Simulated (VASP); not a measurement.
Input of a VASP 6.6.1 run:

Contents of POSCAR:

```
MoS2
1.0
    3.2999407265      0.0000000000      0.0000000000
   -1.6499703633      2.8578325001      0.0000000000
    0.0000000000      0.0000000000     12.9333317976
Mo S
2 4
Direct
    0.3333333333      0.6666666667      0.2500000000
    0.6666666667      0.3333333333      0.7500000000
    0.6666666667      0.3333333333      0.3676083954
    0.6666666667      0.3333333333      0.1323916046
    0.3333333333      0.6666666667      0.8676083954
    0.3333333333      0.6666666667      0.6323916046
```

File INCAR.step1:

```
PREC = Accurate
ENCUT = 520
EDIFF = 1E-5
ISMEAR = 0
SIGMA = 0.01
LREAL = False
LASPH = True
NELM = 100
ALGO = Normal
ISIF = 2
LWAVE = True
LCHARG = False
GGA = PE
NBANDS = 35
KPAR = 4
```

The input INCAR.step2:

```
PREC = Accurate
ENCUT = 520
EDIFF = 1E-6
ISMEAR = 0
SIGMA = 0.01
LREAL = False
LASPH = True
NELM = 100
ALGO = Normal
ISIF = 2
LWAVE = False
LCHARG = False
GGA = PE
LHFCALC = True
HFSCREEN = 0.2079
PRECFOCK = Fast
ISTART = 1
NBANDS = 35
KPAR = 4
```

The input KPOINTS:

```
regular mesh
0
Gamma
  6 6 2
```

Potentials or basis: VASP PAW PBE potentials, release 64 (Mo_sv, S).

The run is started by

```sh
$ cat potpaw_PBE.64/Mo_sv/POTCAR potpaw_PBE.64/S/POTCAR > POTCAR
$ cp INCAR.step1 INCAR
$ mpirun -np 4 vasp_std > vasp.out
$ cp INCAR.step2 INCAR
$ mpirun -np 4 vasp_std > vasp.out
```

(1) Predict the largest force.

(2) Estimate the band gap on the k mesh.

Answers

(1) 0.405 eV/Å.

(2) 0.85 eV (least direct gap 1.66 eV).

Caveat: the cell differs from its parent crystal (strain +4.0%); the PAW data sets were made with another functional, which shifts forces and pressure a little.

Run time: the HSE06 single point behind this (6 atoms in its input) took 22 min of wall time on 4 MPI ranks of Intel Xeon Platinum 8259CL (Skylake/Cascade Lake). The host was shared with other jobs.
